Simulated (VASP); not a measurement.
# Cu4O in VASP: single point with PBE+D3(BJ)

Aim: the single point of Cu4O with PBE+D3(BJ).

Program: VASP 6.6.1. These are calculated values, not measurements. Logs are shortened: lines on timing, memory, paths and dates and some standing lists are left out, and cuts for length are marked.

## 1. The cell of the first run

The cell holds a slab with vacuum, 15 atoms: a = 5.039 Å, b = 5.039 Å, c = 24.324 Å, α = 90.00°, β = 90.00°, γ = 120.00°.

## 2. Single point, PBE+D3(BJ)

The input, INCAR:

```
SYSTEM = Cu4O
PREC     = Accurate       ! precision mode
ENCUT    = 520            ! plane-wave cutoff, eV
EDIFF    = 1E-6           ! SCF threshold, eV
ISMEAR   = 0              ! smearing method
SIGMA    = 0.1            ! smearing width, eV
LREAL    = .False.        ! projectors in reciprocal space
LASPH    = .True.         ! aspherical terms in the spheres
NELM     = 120            ! most SCF steps
ALGO     = Normal         ! electronic algorithm
ISIF     = 2              ! what is computed and relaxed
LWAVE    = .False.        ! write WAVECAR
LCHARG   = .True.         ! write CHGCAR
LDIPOL   = .True.       
IDIPOL   = 3            
DIPOL    = 0.5 0.5 0.445
GGA      = PE             ! functional
IVDW     = 12             ! dispersion correction
LELF     = .True.         ! ELF
LVHAR    = .True.       
LVACPOTAV= .True.       
NBANDS   = 88             ! bands
GGA_COMPAT= .False.      
NELMDL   = -8
```

The input, KPOINTS:

```
Automatic mesh
0
Gamma
  4 4 1
  0 0 0
```

The input, POSCAR:

```
Cu4O
1.0
    5.0393684366      0.0000000000      0.0000000000
   -2.5196842183      4.3642210851      0.0000000000
    0.0000000000      0.0000000000     24.3237270985
Cu O
12 3
Direct
    0.3333333333      0.1666666667      0.3288969641
    0.3333333333      0.6666666667      0.3288969641
    0.8333333333      0.1666666667      0.3288969641
    0.8333333333      0.6666666667      0.3288969641
    0.6680179657      0.3339148631      0.4156465480
    0.6662821191      0.8330515994      0.4156053474
    0.1697178072      0.3327363314      0.4143207662
    0.1696993715      0.8367815281      0.4143142024
   -0.0032373813      0.4982259338      0.4978222215
   -0.0074380826     -0.0038784433      0.4978191251
    0.5160046102      0.4952136110      0.5030801254
    0.5159709437      0.0204407714      0.5030670476
    0.3276796005      0.6636788320      0.5442777004
    0.0967501810      0.0481876642      0.5757889991
    0.4007974978      0.2002194118      0.5736316076
```

Potentials or basis: VASP PAW PBE potentials, release 64 (Cu, O).

The run is started by

```
$ cat potpaw_PBE.64/Cu/POTCAR potpaw_PBE.64/O/POTCAR > POTCAR
$ mpirun -np 1 vasp_std > vasp.out
```

OUTCAR:

```text
SYSTEM = Cu4O
   PREC = Accurate
   ENCUT = 520
   EDIFF = 1E-6
   ISMEAR = 0
   LREAL = .False.
   LASPH = .True.
   NELM = 120
   ISIF = 2
   GGA = PE
   IVDW = 12
   NELMDL = -8
 IVDW          = 12

 ion  position               nearest neighbor table
   1  0.333  0.167  0.329-   2 2.52   4 2.52   2 2.52   4 2.52   3 2.52   3 2.52   7 2.53   8 2.53
                             5 2.57
   2  0.333  0.667  0.329-   1 2.52   3 2.52   1 2.52   3 2.52   4 2.52   4 2.52   8 2.54   7 2.54
                             6 2.56
   3  0.833  0.167  0.329-   2 2.52   4 2.52   4 2.52   2 2.52   1 2.52   1 2.52   7 2.54   5 2.56
                             6 2.56
   4  0.833  0.667  0.329-   1 2.52   3 2.52   3 2.52   1 2.52   2 2.52   2 2.52   8 2.54   5 2.56
                             6 2.56
   5  0.668  0.334  0.416-   9 2.46   7 2.51   8 2.51   6 2.52   6 2.52  11 2.53  12 2.53   8 2.53
                             7 2.53   3 2.56   4 2.56   1 2.57
   6  0.666  0.833  0.416-  10 2.45   7 2.51   8 2.51   5 2.52   5 2.52   8 2.53   7 2.53   2 2.56
                             4 2.56   3 2.56  12 2.59  11 2.59
   7  0.170  0.333  0.414-   8 2.50  10 2.51   5 2.51   9 2.51   6 2.51   1 2.53   6 2.53   5 2.53
                             2 2.54   8 2.54   3 2.54  11 2.64
   8  0.170  0.837  0.414-   7 2.50  10 2.51   5 2.51   9 2.51   6 2.51   1 2.53   6 2.53   5 2.53
                             2 2.54   7 2.54   4 2.54  12 2.64
   9  0.997  0.498  0.498-  13 1.83  11 2.42  12 2.42   5 2.46   7 2.51   8 2.51  10 2.52  10 2.52
                            12 2.63  11 2.63
  10  0.993  0.996  0.498-  14 1.95   6 2.45  11 2.47  12 2.47   8 2.51   7 2.51   9 2.52   9 2.52
                            12 2.58  11 2.58
  11  0.516  0.495  0.503-  13 1.85  15 2.15  12 2.39   9 2.42  10 2.47   5 2.53  10 2.58   6 2.59
                             9 2.63   7 2.64  12 2.65
  12  0.516  0.020  0.503-  13 1.85  15 2.15  11 2.39   9 2.42  10 2.47   5 2.53  10 2.58   6 2.59
                             9 2.63   8 2.64  11 2.65
  13  0.328  0.664  0.544-   9 1.83  11 1.85  12 1.85
  14  0.097  0.048  0.576-  15 1.33  10 1.95
  15  0.401  0.200  0.574-  14 1.33  11 2.15  12 2.15

  LATTYP: Found a hexagonal cell.
 ALAT       =     5.0393684366
 C/A-ratio  =     4.8267411690

  Lattice vectors:

 A1 = (   5.0393684366,   0.0000000000,   0.0000000000)
 A2 = (  -2.5196842183,   4.3642210851,   0.0000000000)
 A3 = (   0.0000000000,   0.0000000000,  24.3237270985)

Analysis of symmetry for initial positions (statically):
=====================================================================
 Subroutine PRICEL returns:
 Original cell was already a primitive cell.

 Routine SETGRP: Setting up the symmetry group for a
 hexagonal supercell.

 Subroutine GETGRP returns: Found  1 space group operations
 (whereof  1 operations were pure point group operations)
 out of a pool of 24 trial point group operations.

The static configuration has the point symmetry C_1 .

Analysis of symmetry for dynamics (positions and initial velocities):
=====================================================================
 Subroutine PRICEL returns:
 Original cell was already a primitive cell.

 Routine SETGRP: Setting up the symmetry group for a
 hexagonal supercell.

 Subroutine GETGRP returns: Found  1 space group operations
 (whereof  1 operations were pure point group operations)
 out of a pool of 24 trial point group operations.

The dynamic configuration has the point symmetry C_1 .

 Subroutine INISYM returns: Found  1 space group operations
 (whereof  1 operations are pure point group operations),
 and found     1 'primitive' translations

----------------------------------------------------------------------------------------

                                     Primitive cell

  volume of cell :     534.9497

  direct lattice vectors                    reciprocal lattice vectors
     5.039368437  0.000000000  0.000000000     0.198437565  0.114567981  0.000000000
    -2.519684218  4.364221085  0.000000000     0.000000000  0.229135963  0.000000000
     0.000000000  0.000000000 24.323727099     0.000000000  0.000000000  0.041112121

  length of vectors
     5.039368437  5.039368437 24.323727099     0.229135963  0.229135963  0.041112121

  position of ions in fractional coordinates (direct lattice)
     0.333333333  0.166666667  0.328896964
     0.333333333  0.666666667  0.328896964
     0.833333333  0.166666667  0.328896964
     0.833333333  0.666666667  0.328896964
     0.668017966  0.333914863  0.415646548
     0.666282119  0.833051599  0.415605347
     0.169717807  0.332736331  0.414320766
     0.169699372  0.836781528  0.414314202
     0.996762619  0.498225934  0.497822222
     0.992561917  0.996121557  0.497819125
     0.516004610  0.495213611  0.503080125
     0.515970944  0.020440771  0.503067048
[... 33 lines left out ...]
     0.049609391  0.028641995  0.000000000     0.250000000  0.000000000  0.000000000
     0.000000000  0.057283991  0.000000000     0.000000000  0.250000000  0.000000000
     0.000000000  0.000000000  0.041112121     0.000000000  0.000000000  1.000000000

  Length of vectors
     0.057283991  0.057283991  0.041112121

  Shift w.r.t. Gamma in fractional coordinates (k-lattice)
     0.000000000  0.000000000  0.000000000

 Subroutine IBZKPT returns following result:
 ===========================================

 Found     10 irreducible k-points:

 Following reciprocal coordinates:
            Coordinates               Weight
  0.000000  0.000000  0.000000      1.000000
  0.250000 -0.000000  0.000000      2.000000
  0.000000  0.250000  0.000000      2.000000
 -0.250000  0.250000  0.000000      2.000000
  0.500000 -0.000000  0.000000      1.000000
  0.000000  0.500000  0.000000      1.000000
  0.500000  0.500000  0.000000      1.000000
  0.250000  0.250000  0.000000      2.000000
 -0.250000  0.500000  0.000000      2.000000
  0.500000  0.250000  0.000000      2.000000
   k-points           NKPTS =     10   k-points in BZ     NKDIM =     10   number of bands    NBANDS=     88
   number of dos      NEDOS =    301   number of ions     NIONS =     15
   total plane-waves  NPLWV = 307200
   dimension x,y,z NGX =    40 NGY =   40 NGZ =  192
   dimension x,y,z NGXF=    80 NGYF=   80 NGZF=  384
   ions per type =              12   3
   NGX,Y,Z   is equivalent  to a cutoff of  13.20, 13.20, 13.12 a.u.
   NGXF,Y,Z  is equivalent  to a cutoff of  26.39, 26.39, 26.25 a.u.
 SYSTEM =  Cu4O
   PREC   = accura    normal or accurate (medium, high low for compatibility)
   ISTART =      0    job   : 0-new  1-cont  2-samecut
   ICHARG =      2    charge: 1-file 2-atom 10-const
   ISPIN  =      1    spin polarized calculation?
   LNONCOLLINEAR =      F non collinear calculations
   LSORBIT =      F    spin-orbit coupling
   LASPH  =      T    aspherical Exc in radial PAW
   ENCUT  =  520.0 eV  38.22 Ry    6.18 a.u.   9.37  9.37 45.23*2*pi/ulx,y,z
   NELM   =    120;   NELMIN=  2; NELMDL= -8     # of ELM steps
   EDIFF  = 0.1E-05   stopping-criterion for ELM
   LREAL  =      F    real-space projection
   EDIFFG = 0.1E-04   stopping-criterion for IOM
   NSW    =      0    number of steps for IOM
   IBRION =     -1    ionic relax: 0-MD 1-quasi-New 2-CG
   NFREE  =      0    steps in history (QN), initial steepest desc. (CG)
   ISIF   =      2    stress and relaxation
   ISYM   =      2    0-nonsym 1-usesym 2-fastsym
   POTIM  = 0.5000    time-step for ionic-motion
   TEBEG  =    0.0;   TEEND  =   0.0 temperature during run
   PSTRESS=    0.0 pullay stress
   NELECT =     150.0000    total number of electrons
   NUPDOWN=      -1.0000    fix difference up-down
   EMIN   =  10.00;   EMAX   =-10.00  energy-range for DOS
   EFERMI =   0.00;   METHOD = LEGACY
   ISMEAR =     0;   SIGMA  =   0.10  broadening in eV -4-tet -1-fermi 0-gaus
   EFERMI_NEDOS =   21; number of points for ismear=-14 and -15
   IALGO  =     38    algorithm
   IMIX   =      4    mixing-type and parameters
     AMIX     =   0.40;   BMIX     =  1.00
     AMIX_MAG =   1.60;   BMIX_MAG =  1.00
  volume/ion in A,a.u.               =      35.66       240.67
  Fermi-wavevector in a.u.,A,eV,Ry     =   1.071522  2.024882 15.621645  1.148159
  Thomas-Fermi vector in A             =   2.207264
   LORBIT       =      0    0 simple, 1 ext, 2 COOP (PROOUT), +10 PAW based schemes
   GGA     = PE    functional components
   LHFCALC =     F    Hartree Fock is set to
   AEXX    =    0.0000 exact exchange contribution
   IVDW    =    12    specifies the selected vdW correction
   LEPSILON=     F    determine dielectric tensor
   LRPA    =     F    only Hartree local field effects (RPA)
 non-spin polarized calculation
 Gauss-broadening in eV      SIGMA  =   0.10
  energy-cutoff  :      520.00
  volume of cell :      534.95
 maximum number of plane-waves:     14414
 NGX is ok and might be reduce to    40

 dipolmoment           0.000000      0.000000     -0.688589 electrons x Angstroem

 number of electron     149.9999960 magnetization

 dipolmoment           0.000000      0.000000      0.238273 electrons x Angstroem

 Free energy of the ion-electron system (eV)
  ---------------------------------------------------
  ext. energy  EPLUGINS =         0.00000000
  ---------------------------------------------------
  free energy    TOTEN  =       -56.92071896 eV

  energy without entropy =      -56.87468920  energy(sigma->0) =      -56.89770408

 E-fermi :  -1.9143     XC(G=0):  -4.4950

 val. band max:       -1.9808226595   @ k =  -0.2500   0.5000   0.0000
 cond. band min:      -1.9130758834   @ k =   0.5000   0.5000   0.0000
 fundamental gap:      0.0677467761
 Fermi energy:        -1.9143197145

 k-point     1 :       0.0000    0.0000    0.0000
  band No.  band energies     occupation
      1     -25.9491      2.00000
      2     -20.3958      2.00000
      3     -16.6149      2.00000
      4     -10.8715      2.00000
      5      -9.6853      2.00000
      6      -8.6295      2.00000
[... 889 lines left out ...]
     86       3.7650      0.00000
     87       4.1575      0.00000
 [bands above 87 left out]

------------------------ aborting loop because EDIFF is reached ----------------------------------------

 Edisp (eV)   -5.18644

 E8    (eV) :    -2.2793

  FORCE on cell =-STRESS in cart. coord.  units (eV):
  Direction    XX          YY          ZZ          XY          YZ          ZX
  --------------------------------------------------------------------------------------
  -------------------------------------------------------------------------------------
  Total       2.52365     3.10661     0.45488    -0.51274    -0.01583    -0.03921
  in kB       7.55834     9.30431     1.36236    -1.53566    -0.04741    -0.11744
  external pressure =        6.08 kB  Pullay stress =        0.00 kB

 VOLUME and BASIS-vectors are now :
 -----------------------------------------------------------------------------
  energy-cutoff  :      520.00
  volume of cell :      534.95
      direct lattice vectors                 reciprocal lattice vectors
     5.039368437  0.000000000  0.000000000     0.198437565  0.114567981  0.000000000
    -2.519684218  4.364221085  0.000000000     0.000000000  0.229135963  0.000000000
     0.000000000  0.000000000 24.323727099     0.000000000  0.000000000  0.041112121

 POSITION                                       TOTAL-FORCE (eV/Angst)
 -----------------------------------------------------------------------------------
      1.25984      0.72737      8.00000         0.049176      0.028102     -0.072417
     -0.00000      2.90948      8.00000         0.014146      0.007543      0.086198
      3.77953      0.72737      8.00000        -0.016806     -0.022407     -0.036764
      2.51968      2.90948      8.00000        -0.027637     -0.003898     -0.036960
      2.52503      1.45728     10.11007        -0.016983     -0.009712     -0.019527
      1.25861      3.63562     10.10907         0.003015      0.001632      0.003546
      0.01688      1.45213     10.07783         0.002001     -0.000214     -0.006717
     -1.25325      3.65190     10.07767         0.000779      0.002112     -0.005993
      3.76768      2.17437     12.10889        -0.049204     -0.028534     -0.047078
      2.49197      4.34729     12.10882        -0.022987     -0.012852     -0.051323
      1.35256      2.16122     12.23678         0.046811     -0.034933     -0.022010
      2.54866      0.08921     12.23647        -0.006211      0.058703     -0.021257
     -0.02096      2.89644     13.23886         0.022322      0.013114      0.148619
      0.36614      0.21030     14.00533        -0.323179     -0.186233      0.079377
      1.51528      0.87380     13.95286         0.324755      0.187577      0.002309
 -----------------------------------------------------------------------------------
    total drift:                                0.002238      0.001155      0.004610

  FREE ENERGIE OF THE ION-ELECTRON SYSTEM (eV)
  ---------------------------------------------------
  free  energy   TOTEN  =       -62.1071546997 eV

  energy  without entropy=      -62.0611249367  energy(sigma->0) =      -62.08413982

 vacuum level on the upper side and lower side of the slab         4.983         3.022
```

It took 44 min on 1 thread of Oxide Virtual Turin-like, shared host; peak memory 0.8 GiB.

What came out:

| Property | Result |
| --- | --- |
| Free energy | -62.1072 eV |
| Largest force | 0.381 eV/Å |
| Band gap on the k mesh | zero (bands 75 and 76 overlap by 0.13 eV) |
| Dispersion energy per atom | -0.346 eV |

Forces in eV/Å, atoms in the order of the input:
```
Cu   0.049  0.028 -0.072
Cu   0.014  0.008  0.086
Cu  -0.017 -0.022 -0.037
Cu  -0.028 -0.004 -0.037
Cu  -0.017 -0.010 -0.020
Cu   0.003  0.002  0.004
Cu   0.002  0.000 -0.007
Cu   0.001  0.002 -0.006
Cu  -0.049 -0.029 -0.047
Cu  -0.023 -0.013 -0.051
Cu   0.047 -0.035 -0.022
Cu  -0.006  0.059 -0.021
O    0.022  0.013  0.149
O   -0.323 -0.186  0.079
O    0.325  0.188  0.002
```

Levels at points of the mesh, in eV from the Fermi level:
| k point | band 71 | band 72 | band 73 | band 74 | band 75 | band 76 | band 77 | band 78 | band 79 | band 80 |
| --- | --- | --- | --- | --- | --- | --- | --- | --- | --- | --- |
| (0.00, 0.00, 0.00) | -1.04 | -0.96 | -0.45 | -0.35 | 0.17 | 0.20 | 0.32 | 1.24 | 1.26 | 1.32 |
| (0.50, 0.00, 0.00) | -1.27 | -0.88 | -0.59 | -0.27 | -0.23 | 0.20 | 0.28 | 1.18 | 1.57 | 1.61 |
| (0.00, 0.50, 0.00) | -1.23 | -1.11 | -0.57 | -0.28 | 0.00 | 0.08 | 0.21 | 1.03 | 1.45 | 1.68 |
| (0.50, 0.50, 0.00) | -1.23 | -1.11 | -0.57 | -0.28 | 0.00 | 0.08 | 0.21 | 1.03 | 1.45 | 1.68 |

With open d or f shells a metallic result of PBE can be an artefact of self-interaction; +U or a hybrid may open a gap.

The gap in the log of VASP goes by the Fermi energy; the results here count the filled bands.